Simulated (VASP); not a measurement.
BeSe: single point with r2SCAN

The system is BeSe.

```
Be Se
1.0
     2.58148    2.58148    0.00000
    -2.58148    2.58148    0.00000
     0.07302    0.07302    5.16297
Be Se
2 2
Direct
  0.99859 0.00000 0.00005
  0.49859 0.50000 0.50005
  0.50141 0.00000 0.74995
  0.00141 0.50000 0.24995
```

- Program: VASP 6.6.1
- Task: single point
- Functional: r2SCAN
- Potentials or basis: VASP PAW PBE potentials, release 64 (Be, Se)
- Cutoff: 660 eV
- k mesh: 6 × 6 × 6
- Occupations: gaussian, width 0.02 eV
- Spin: no spin polarisation
- Dipole correction: no
- Further INCAR settings: ALGO = Normal; EDIFF = 1e-06; NBANDS = 16

The pressure is 0.3 GPa and the band gap on the k mesh is 3.04 eV.

Stress tensor (GPa, compression positive):
```
 0.30 -0.01 -1.00
-0.01  0.30 -1.00
-1.00 -1.00  0.28
```

Levels at points of the mesh, in eV from the valence-band top:
| k point | band 6 | band 7 | band 8 | band 9 | band 10 | band 11 |
| --- | --- | --- | --- | --- | --- | --- |
| (0.00, 0.00, 0.00) | -0.15 | -0.08 | 0.00 | 3.05 | 4.61 | 4.91 |
| (0.50, 0.00, 0.00) | -3.23 | -1.23 | -1.23 | 5.58 | 5.58 | 7.67 |
| (0.00, 0.50, 0.00) | -3.24 | -1.23 | -1.23 | 5.58 | 5.58 | 7.62 |
| (0.50, 0.50, 0.00) | -2.84 | -2.67 | -2.67 | 3.04 | 3.04 | 4.61 |
| (0.00, 0.00, 0.50) | -1.72 | -1.72 | -1.72 | 4.24 | 4.24 | 6.25 |
| (0.50, 0.00, 0.50) | -1.21 | -1.09 | -1.06 | 4.72 | 4.95 | 6.37 |
| (0.00, 0.50, 0.50) | -1.18 | -1.13 | -1.13 | 4.83 | 4.83 | 6.42 |
| (0.50, 0.50, 0.50) | -3.91 | -3.37 | -3.37 | 6.53 | 6.53 | 7.75 |

It took 3.9 min on 1 thread of Intel(R) Xeon(R) Platinum 8488C (Sapphire Rapids) (shared host), peak memory 0.3 GiB.

Caveat: the PAW data sets were made with another functional, which shifts forces and pressure a little. A k mesh can miss the band edges.
